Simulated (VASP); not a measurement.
# TaN: single point with PBE

TaN:

```xyz
2
Lattice="0.0000 2.2082 2.2082 2.2082 0.0000 2.2082 2.2082 2.2082 0.0000" Properties=species:S:1:pos:R:3 pbc="T T T"
Ta    0.0000    0.0000    0.0000
N     2.2082    2.2082    2.2082
```

```yaml
Program: VASP 6.6.1
Task: single point
Functional: PBE
Potentials_or_basis: VASP PAW PBE potentials, release 64 (Ta_pv, N)
Cutoff: 600 eV
k_mesh: 16 × 16 × 16
Occupations: gaussian, width 0.1 eV
Spin: no spin polarisation
```

```yaml
Pressure: 0.9 GPa
Band_gap_on_the_k_mesh: zero (bands 8 and 9 overlap by 3.93 eV)
```

Levels at points of the mesh, in eV from the Fermi level:
```csv
k point,band 4,band 5,band 6,band 7,band 8,band 9,band 10,band 11,band 12,band 13
"(0.00, 0.00, 0.00)",-18.75,-3.78,-3.78,-3.78,-2.06,-2.06,-2.06,0.07,0.07,1.42
"(0.50, 0.00, 0.00)",-15.81,-10.26,-7.48,-7.48,1.87,1.87,1.96,3.79,7.41,7.41
"(0.50, 0.50, 0.00)",-17.50,-6.61,-5.37,-4.60,-4.60,2.08,3.48,3.48,4.41,6.68
```

Run time: 56 s on 1 thread of Intel(R) Xeon(R) Processor (Emerald Rapids) (shared host), peak memory 0.21 GiB.

Caveat: spin-orbit coupling is left out, which moves the levels of the heavy elements.
